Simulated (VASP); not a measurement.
# Ta2C (P4/nmm) in VASP: a series of runs

Runs on Ta2C. Level: PBE. Tasks: relaxation of cell and atoms, single point.

All numbers are computed with VASP 6.6.1; they aren't measurements. Logs are shortened: lines on timing, memory, paths and dates and some standing lists are left out, and cuts for length are marked.

### Step 1. The cell of the first run

It takes space group P4/nmm (No. 129, tetragonal). Conventional cell: a = 3.530 Å, b = 3.530 Å, c = 6.513 Å, α = 90.00°, β = 90.00°, γ = 90.00°. Ta (site symmetry -4m2) has 8 Ta at 2.50 to 2.98 Å and 4 C at 2.51 Å within 3.3 Å. Within 3.1 Å of Ta (site symmetry 4mm) lie 5 C at 2.33 to 2.57 Å and 8 Ta at 2.98 to 3.03 Å. Within 3.1 Å of C (site symmetry 4mm) lie 9 Ta at 2.33 to 2.57 Å.

### Step 2. Relaxation of cell and atoms, PBE

Input file INCAR:

```
SYSTEM = Ta2C
PREC     = Accurate       ! precision mode
ENCUT    = 600            ! plane-wave cutoff, eV
EDIFF    = 1E-6           ! SCF threshold, eV
ISMEAR   = 0              ! smearing method
SIGMA    = 0.1            ! smearing width, eV
LREAL    = .FALSE.        ! projectors in reciprocal space
LASPH    = .TRUE.         ! aspherical terms in the spheres
NELM     = 100            ! most SCF steps
ALGO     = Normal         ! electronic algorithm
ISIF     = 3              ! what is computed and relaxed
LWAVE    = .FALSE.        ! write WAVECAR
LCHARG   = .FALSE.        ! write CHGCAR
GGA      = PE             ! functional
IBRION   = 2              ! ionic algorithm
NSW      = 100            ! ionic steps
EDIFFG   = -0.01          ! ionic threshold
```

Input file KPOINTS:

```
Automatic mesh
0
G
  10 10 6
  0 0 0
```

Input file POSCAR:

```
Ta2C
1.0
    3.5299612972      0.0000000000      0.0000000000
    0.0000000000      3.5299612972      0.0000000000
    0.0000000000      0.0000000000      6.5126924588
Ta C
4 2
Direct
    0.0000000000      0.0000000000      0.0000000000
    0.5000000000      0.5000000000      0.0000000000
    0.0000000000      0.5000000000      0.3680506409
    0.5000000000      0.0000000000      0.6319493591
    0.0000000000      0.5000000000      0.7257665265
    0.5000000000      0.0000000000      0.2742334735
```

Potentials or basis: VASP PAW PBE potentials, release 64 (Ta_pv, C).

Run with:

```sh
cat potpaw_PBE.64/Ta_pv/POTCAR potpaw_PBE.64/C/POTCAR > POTCAR
mpirun -np 1 vasp_std > vasp.out
```

OUTCAR:

```text
SYSTEM = Ta2C
   PREC = Accurate
   ENCUT = 600
   EDIFF = 1E-6
   ISMEAR = 0
   LREAL = .FALSE.
   LASPH = .TRUE.
   NELM = 100
   ISIF = 3
   GGA = PE
   IBRION = 2
   NSW = 100
   EDIFFG = -0.01

 ion  position               nearest neighbor table
   1  0.000  0.000  0.000-   2 2.50   2 2.50   2 2.50   2 2.50   5 2.51   6 2.51   6 2.51   5 2.51
                             3 2.98   4 2.98   3 2.98   4 2.98
   2  0.500  0.500  0.000-   1 2.50   1 2.50   1 2.50   1 2.50   6 2.51   6 2.51   5 2.51   5 2.51
                             3 2.98   3 2.98   4 2.98   4 2.98
   3  0.000  0.500  0.368-   5 2.33   6 2.57   6 2.57   6 2.57   6 2.57   1 2.98   2 2.98   2 2.98
                             1 2.98   4 3.03   4 3.03   4 3.03   4 3.03
   4  0.500  0.000  0.632-   6 2.33   5 2.57   5 2.57   5 2.57   5 2.57   1 2.98   1 2.98   2 2.98
                             2 2.98   3 3.03   3 3.03   3 3.03   3 3.03
   5  0.000  0.500  0.726-   3 2.33   2 2.51   1 2.51   1 2.51   2 2.51   4 2.57   4 2.57   4 2.57
                             4 2.57
   6  0.500  0.000  0.274-   4 2.33   2 2.51   1 2.51   2 2.51   1 2.51   3 2.57   3 2.57   3 2.57
                             3 2.57

  LATTYP: Found a simple tetragonal cell.
 ALAT       =     3.5299612972
 C/A-ratio  =     1.8449755990

  Lattice vectors:

 A1 = (   3.5299612972,   0.0000000000,   0.0000000000)
 A2 = (   0.0000000000,   3.5299612972,   0.0000000000)
 A3 = (   0.0000000000,   0.0000000000,   6.5126924588)

Analysis of symmetry for initial positions (statically):
=====================================================================
 Subroutine PRICEL returns:
 Original cell was already a primitive cell.

 Routine SETGRP: Setting up the symmetry group for a
 simple tetragonal supercell.

 Subroutine GETGRP returns: Found 16 space group operations
 (whereof  8 operations were pure point group operations)
 out of a pool of 16 trial point group operations.

The static configuration has the point symmetry D_2d.
 The point group associated with its full space group is D_4h.

Analysis of symmetry for dynamics (positions and initial velocities):
=====================================================================
 Subroutine PRICEL returns:
 Original cell was already a primitive cell.

 Routine SETGRP: Setting up the symmetry group for a
 simple tetragonal supercell.

 Subroutine GETGRP returns: Found 16 space group operations
 (whereof  8 operations were pure point group operations)
[... 112 lines left out ...]
   LREAL  =      F    real-space projection
   EDIFFG = -.1E-01   stopping-criterion for IOM
   NSW    =    100    number of steps for IOM
   IBRION =      2    ionic relax: 0-MD 1-quasi-New 2-CG
   NFREE  =      1    steps in history (QN), initial steepest desc. (CG)
   ISIF   =      3    stress and relaxation
   ISYM   =      2    0-nonsym 1-usesym 2-fastsym
   POTIM  = 0.5000    time-step for ionic-motion
   TEBEG  =    0.0;   TEEND  =   0.0 temperature during run
   PSTRESS=    0.0 pullay stress
   NELECT =      52.0000    total number of electrons
   NUPDOWN=      -1.0000    fix difference up-down
   EMIN   =  10.00;   EMAX   =-10.00  energy-range for DOS
   EFERMI =   0.00;   METHOD = LEGACY
   ISMEAR =     0;   SIGMA  =   0.10  broadening in eV -4-tet -1-fermi 0-gaus
   EFERMI_NEDOS =   21; number of points for ismear=-14 and -15
   IALGO  =     38    algorithm
   IMIX   =      4    mixing-type and parameters
     AMIX     =   0.40;   BMIX     =  1.00
     AMIX_MAG =   1.60;   BMIX_MAG =  1.00
  volume/ion in A,a.u.               =      13.53        91.27
  Fermi-wavevector in a.u.,A,eV,Ry     =   1.411375  2.667112 27.102530  1.991980
  Thomas-Fermi vector in A             =   2.533233
   LORBIT       =      0    0 simple, 1 ext, 2 COOP (PROOUT), +10 PAW based schemes
   GGA     = PE    functional components
   LHFCALC =     F    Hartree Fock is set to
   AEXX    =    0.0000 exact exchange contribution
   IVDW    =     0    specifies the selected vdW correction
   LEPSILON=     F    determine dielectric tensor
   LRPA    =     F    only Hartree local field effects (RPA)
 conjugate gradient relaxation of ions
 non-spin polarized calculation
 Gauss-broadening in eV      SIGMA  =   0.10
  energy-cutoff  :      600.00
  volume of cell :       81.15
 maximum number of plane-waves:      2728
   NGX = 15   NGY = 15   NGZ = 27

--------------------------------------- Ionic step        1  -------------------------------------------

 number of electron      51.9999995 magnetization

 Free energy of the ion-electron system (eV)
  ---------------------------------------------------
  ext. energy  EPLUGINS =         0.00000000
  ---------------------------------------------------
  free energy    TOTEN  =       -63.36363585 eV

  energy without entropy =      -63.34983924  energy(sigma->0) =      -63.35673755

------------------------ aborting loop because EDIFF is reached ----------------------------------------

  FORCE on cell =-STRESS in cart. coord.  units (eV):
  Direction    XX          YY          ZZ          XY          YZ          ZX
  --------------------------------------------------------------------------------------
  -------------------------------------------------------------------------------------
  Total       -0.1758391     -0.1758391      0.3130641      0.0000000      0.0000000      0.0000000
  in kB       -3.4715664     -3.4715664      6.1807811      0.0000000      0.0000000      0.0000000
  external PRESSURE =      -0.2541172 kB  Pullay stress =       0.0000000 kB
[... 227 lines left out ...]
--------------------------------------- Ionic step        7  -------------------------------------------

 number of electron      51.9999994 magnetization

 Free energy of the ion-electron system (eV)
  ---------------------------------------------------
  ext. energy  EPLUGINS =         0.00000000
  ---------------------------------------------------
  free energy    TOTEN  =       -63.36415339 eV

  energy without entropy =      -63.35085407  energy(sigma->0) =      -63.35750373

 E-fermi :   7.2611     XC(G=0): -12.8953

 val. band max:        7.2481025676   @ k =   0.3000   0.1000   0.0000
 cond. band min:       7.2664246298   @ k =   0.2000   0.2000   0.1667
 fundamental gap:      0.0183220622
 Fermi energy:         7.2610561409

 k-point     1 :       0.0000    0.0000    0.0000
  band No.  band energies     occupation
      1     -28.1496      2.00000
      2     -28.1496      2.00000
      3     -27.8834      2.00000
      4     -27.8834      2.00000
      5     -27.7695      2.00000
      6     -27.7203      2.00000
[... 805 lines left out ...]
     30       8.4196      0.00000
     31       9.9175      0.00000

 [... further k-points ...]
[... 5 lines left out ...]
  --------------------------------------------------------------------------------------
  -------------------------------------------------------------------------------------
  Total        0.0026985      0.0026985      0.0207167      0.0000000      0.0000000      0.0000000
  in kB        0.0533009      0.0533009      0.4091964      0.0000000      0.0000000      0.0000000
  external PRESSURE =       0.1719327 kB  Pullay stress =       0.0000000 kB
[... 21 lines left out ...]
  FREE ENERGIE OF THE ION-ELECTRON SYSTEM (eV)
  ---------------------------------------------------
  free  energy   TOTEN  =       -63.3641533888 eV

  energy  without entropy=      -63.3508540722  energy(sigma->0) =      -63.35750373

 reached required accuracy - stopping structural energy minimisation
```

OSZICAR:

```text
N       E                     dE             d eps       ncg     rms          rms(c)
DAV:   1     0.521846882613E+03    0.52185E+03   -0.31316E+04  5208   0.194E+03
[... 43 lines left out ...]
DAV:   3    -0.633641492896E+02    0.15680E-05   -0.14554E-05  6451   0.267E-02    0.599E-03
DAV:   4    -0.633641488010E+02    0.48860E-06   -0.30321E-06  4833   0.133E-02
   6 F= -.63364149E+02 E0= -.63357486E+02  d E =-.239117E-04
       N       E                     dE             d eps       ncg     rms          rms(c)
DAV:   1    -0.633641477119E+02    0.15777E-05   -0.20182E-03  5292   0.309E-01    0.166E-02
DAV:   2    -0.633641539855E+02   -0.62737E-05   -0.10707E-04  6501   0.633E-02    0.727E-03
DAV:   3    -0.633641533888E+02    0.59675E-06   -0.61720E-06  5521   0.174E-02
   7 F= -.63364153E+02 E0= -.63357504E+02  d E =-.284995E-04
```

CONTCAR:

```text
Ta2C
   1.00000000000000
     3.5264358401758513    0.0000000000000000    0.0000000000000000
     0.0000000000000000    3.5264358401758513    0.0000000000000000
     0.0000000000000000    0.0000000000000000    6.5226928790682441
  Ta              C
     4     2
Direct
     0.0000000000000000    0.0000000000000000    0.0000000000000000
     0.5000000000000000    0.5000000000000000    0.0000000000000000
     1.0000000000000000    0.5000000000000000    0.3677676524352363
     0.5000000000000000    0.0000000000000000    0.6322323475647638
     0.0000000000000000    0.5000000000000000    0.7255229990281673
     0.5000000000000000    0.0000000000000000    0.2744770009718328

  0.00000000E+00  0.00000000E+00  0.00000000E+00
  0.00000000E+00  0.00000000E+00  0.00000000E+00
  0.00000000E+00  0.00000000E+00  0.00000000E+00
  0.00000000E+00  0.00000000E+00  0.00000000E+00
  0.00000000E+00  0.00000000E+00  0.00000000E+00
  0.00000000E+00  0.00000000E+00  0.00000000E+00
```

Wall time 6.9 min (1 thread of AMD EPYC 9R45 (Zen 5), shared host); peak memory 0.32 GiB.

Results:

- Free energy: -63.3642 eV
- Relaxed volume: 13.52 Å³/atom
- Relaxed cell: a = 3.526 Å, b = 3.526 Å, c = 6.523 Å, α = 90.00°, β = 90.00°, γ = 90.00°
- Space group after relaxing (to 0.05 Å): P4/nmm (No. 129)
- Energy gained by relaxing: 0.1 meV/atom
- Ionic steps: 7
- Pressure after relaxing: 0.0 GPa
- Largest force after relaxing: 0.009 eV/Å
- Band gap on the k mesh: zero (band 26 reaches 7.60 eV, above the bottom of band 27 at 6.51 eV)

Forces in eV/Å, atoms in the order of the input:
```
Ta   0.000  0.000  0.000
Ta   0.000  0.000  0.000
Ta   0.000  0.000  0.009
Ta   0.000  0.000 -0.009
C    0.000  0.000 -0.009
C    0.000  0.000  0.009
```

The path:
| step | energy change (eV) | largest force (eV/Å) | pressure (GPa) | volume (Å³) |
| --- | --- | --- | --- | --- |
| 1 | 0.0000 | 0.0325 | -0.03 | 81.15 |
| 2 | -0.0004 | 0.0198 | -0.01 | 81.13 |
| 3 | -0.0005 | 0.0168 | -0.01 | 81.13 |
| 4 | -0.0005 | 0.0165 | -0.01 | 81.13 |
| 5 | -0.0005 | 0.0167 | -0.01 | 81.14 |
| 6 | -0.0005 | 0.0114 | 0.01 | 81.12 |
| 7 | -0.0005 | 0.0091 | 0.02 | 81.11 |

Final structure:
```
Ta C
1.0
     3.52644    0.00000    0.00000
     0.00000    3.52644    0.00000
     0.00000    0.00000    6.52269
Ta C
4 2
Direct
  0.00000 0.00000 0.00000
  0.50000 0.50000 0.00000
  0.00000 0.50000 0.36777
  0.50000 0.00000 0.63223
  0.00000 0.50000 0.72552
  0.50000 0.00000 0.27448
```

Caveat: spin-orbit coupling is left out, which moves the levels of the heavy elements.

### Step 3. Single point, PBE

Input file INCAR:

```
PREC = Accurate
ENCUT = 520
EDIFF = 1E-6
ISMEAR = 0
SIGMA = 0.1
LREAL = False
LASPH = True
NELM = 100
ALGO = Normal
ISIF = 2
LWAVE = False
LCHARG = False
GGA = PE
NBANDS = 35
```

Input file KPOINTS:

```
Automatic mesh
0
Gamma
  6 6 4
```

POSCAR is that of step 2.

Potentials or basis: VASP PAW PBE potentials, release 64 (Ta_pv, C).

Run with:

```sh
cat potpaw_PBE.64/Ta_pv/POTCAR potpaw_PBE.64/C/POTCAR > POTCAR
mpirun -np 1 vasp_std > vasp.out
```

Run time: 68 s. Hardware: 1 thread of Intel Xeon Platinum 8488C (Sapphire Rapids), shared host; peak memory 0.22 GiB.

The run converged. Its results:

| Property | Result |
| --- | --- |
| Free energy | -63.3824 eV |
| Pressure | 0.5 GPa |
| Largest force | 0.010 eV/Å |
| Band gap on the k mesh | zero (band 26 reaches 7.55 eV, above the bottom of band 27 at 6.48 eV) |

Forces on the atoms (eV/Å):
```
Ta   0.000  0.000  0.000
Ta   0.000  0.000  0.000
Ta   0.000  0.000  0.007
Ta   0.000  0.000 -0.007
C    0.000  0.000 -0.010
C    0.000  0.000  0.010
```

Stress tensor (GPa, compression positive):
```
0.56 0.00 0.00
0.00 0.56 0.00
0.00 0.00 0.44
```

Levels at points of the mesh, in eV from the Fermi level:
```
           k point  band 24  band 25  band 26  band 27  band 28  band 29
(0.00, 0.00, 0.00)    -2.02    -0.58    -0.58    -0.44     0.04     0.16
(0.50, 0.00, 0.00)    -1.54    -0.26    -0.26     1.27     1.27     1.45
(0.50, 0.50, 0.00)    -2.08    -1.22    -1.22     1.93     1.93     2.08
(0.00, 0.00, 0.50)    -2.51    -1.63    -0.78    -0.78     0.02     1.08
(0.50, 0.00, 0.50)    -1.05    -0.20    -0.20     1.04     1.04     1.22
(0.50, 0.50, 0.50)    -2.52    -2.24    -2.24     1.84     1.84     2.48
```

Caveat: spin-orbit coupling is left out, which moves the levels of the heavy elements.

### Step 4. Relaxation of cell and atoms, PBE

This run uses another cell than the first one, of 13.26 Å³/atom, 0.981 times its volume.

Input file INCAR:

```
PREC = Accurate
ENCUT = 600
EDIFF = 1E-6
ISMEAR = 0
SIGMA = 0.1
LREAL = False
LASPH = True
NELM = 100
ALGO = Normal
ISIF = 3
LWAVE = False
LCHARG = False
GGA = PE
IBRION = 2
NSW = 90
EDIFFG = -0.04
```

KPOINTS is that of step 3.

Input file POSCAR:

```
Ta2C
1.0
    3.7360993608      0.0000000000      0.0000000000
    0.0000000000      3.7360993608      0.0000000000
    0.0000000000      0.0000000000      5.7005463944
Ta C
4 2
Direct
    0.0000000000      0.0000000000      0.0000000000
    0.5000000000      0.5000000000      0.0000000000
    0.0000000000      0.5000000000      0.2700000000
    0.5000000000      0.0000000000      0.7300000000
    0.0000000000      0.5000000000      0.7000000000
    0.5000000000      0.0000000000      0.3000000000
```

Run with:

```sh
cat potpaw_PBE.64/Ta_pv/POTCAR potpaw_PBE.64/C/POTCAR > POTCAR
mpirun -np 1 vasp_std > vasp.out
```

It took 15 min on 1 thread of Intel Xeon Platinum 8488C (Sapphire Rapids), shared host; peak memory 0.25 GiB.

It converged, with:

* Free energy: -63.3831 eV
* Relaxed volume: 13.54 Å³/atom
* Relaxed cell: a = 3.532 Å, b = 3.532 Å, c = 6.515 Å, α = 90.00°, β = 90.00°, γ = 90.00°
* Space group after relaxing (to 0.05 Å): P4/nmm (No. 129)
* Energy gained by relaxing: 1796.8 meV/atom
* Ionic steps: 17
* Pressure after relaxing: 0.2 GPa
* Largest force after relaxing: 0.010 eV/Å
* Band gap on the k mesh: zero (band 26 reaches 7.54 eV, above the bottom of band 27 at 6.46 eV)

Forces on the atoms (eV/Å):
```
Ta   0.000  0.000  0.000
Ta   0.000  0.000  0.000
Ta   0.000  0.000  0.010
Ta   0.000  0.000 -0.010
C    0.000  0.000 -0.005
C    0.000  0.000  0.005
```

Stress tensor (GPa, compression positive):
```
0.23 0.00 0.00
0.00 0.23 0.00
0.00 0.00 0.13
```

Step by step:
```csv
step,energy change (eV),largest force (eV/Å),pressure (GPa),volume (Å³)
1,0.0000,15.2656,58.75,79.57
2,2.6192,1.7488,-35.87,149.58
3,-7.0192,2.1821,-24.97,102.42
4,-7.2991,2.9810,-19.54,98.77
5,-7.3616,3.7877,-14.18,95.84
6,-10.0333,1.2268,-2.84,84.17
7,-10.3030,1.7428,6.42,80.51
8,-10.0135,2.2671,6.00,80.10
9,-10.6556,1.4218,3.59,80.48
10,-10.7222,0.3595,-5.64,83.32
11,-10.7445,0.4676,-2.81,82.34
12,-10.7634,0.3688,1.79,80.75
13,-10.7660,0.2975,0.56,81.15
14,-10.7746,0.1816,0.21,81.24
15,-10.7795,0.0756,-0.24,81.38
16,-10.7805,0.0226,0.43,81.18
17,-10.7808,0.0102,0.20,81.25
```

Final structure:
```xyz
6
Lattice="3.5316 0.0000 0.0000 0.0000 3.5316 0.0000 0.0000 0.0000 6.5147" Properties=species:S:1:pos:R:3 pbc="T T T"
Ta    0.0000    0.0000    0.0000
Ta    1.7658    1.7658    0.0000
Ta    0.0000    1.7658    2.3976
Ta    1.7658    0.0000    4.1171
C     0.0000    1.7658    4.7276
C     1.7658    0.0000    1.7870
```

Levels at points of the mesh, in eV from the Fermi level:
```
           k point  band 22  band 23  band 24  band 25  band 26  band 27  band 28  band 29  band 30  band 31
(0.00, 0.00, 0.00)    -2.83    -2.02    -2.02    -0.58    -0.58    -0.44     0.04     0.16     0.98     2.07
(0.50, 0.00, 0.00)    -2.94    -1.54    -1.54    -0.26    -0.26     1.27     1.27     1.45     1.45     2.52
(0.50, 0.50, 0.00)    -2.91    -2.07    -2.07    -1.22    -1.22     1.92     1.92     2.08     2.08     2.53
(0.00, 0.00, 0.50)    -2.67    -2.67    -2.51    -1.63    -0.78    -0.78     0.02     1.08     1.32     3.08
(0.50, 0.00, 0.50)    -2.64    -1.05    -1.05    -0.20    -0.20     1.04     1.04     1.23     1.23     1.70
(0.50, 0.50, 0.50)    -2.82    -2.52    -2.52    -2.24    -2.24     1.83     1.83     2.48     2.48     2.51
```

Caveat: spin-orbit coupling is left out, which moves the levels of the heavy elements.

[end of part 1 of 2]
